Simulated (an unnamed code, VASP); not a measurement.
**Sn: VASP beside the unnamed code**

```
CELL_PARAMETERS angstrom
-1.87097 1.87097 1.89465
1.87097 -1.87097 1.89465
1.91833 1.91833 -1.89465
ATOMIC_POSITIONS crystal
Sn 0.00000 0.00000 0.00000
```

Change from the starting cell: strain +0.0250 x Voigt [0, 0, 0, 0, 0, 1], atoms carried along.

Alike in both runs: task single point; functional PBEsol; k mesh 18 × 18 × 18; occupations gaussian, width 0.15 eV; no spin polarisation.

|  | VASP | unnamed code |
| --- | --- | --- |
| version | VASP 6.6.1 | unnamed code |
| potentials or method | VASP PAW PBE potentials, release 64 (Sn_d) | scalar-relativistic, plane waves, PAW |
| plane-wave cutoff (eV) | 520 | 420 |
| valence electrons in the cell | 14 | 14 |

|  | VASP | unnamed code | unnamed code less VASP |
| --- | --- | --- | --- |
| gap on the k mesh at the Fermi level (eV) | none | none | - |
| pressure (GPa) | -1.9 | -1.9 | 0.00 |
| traceless stress, the component that is largest in VASP (GPa) | -0.25 | -0.24 | +0.003 |

VASP's potentials were made for PBE, not for PBEsol. A gap of «none» marks a metal or a gap that the smearing closes. The functional is the same, so the differences come from potentials, cutoffs and numerics.

Cost of the runs:

- unnamed code: 15 s of wall time on 1 thread of an Arm Neoverse V1, started by `dft run input.yaml --threads 1 --pin off --max-ram 2560MiB --backend cpu --events-out ev --progress --plain --runs-dir out`.

Each time is that of a single run on a host shared with other jobs, which can slow it. A run may also have computed things that aren't shown. The unnamed code was a development build. These times show the scale of the cost.
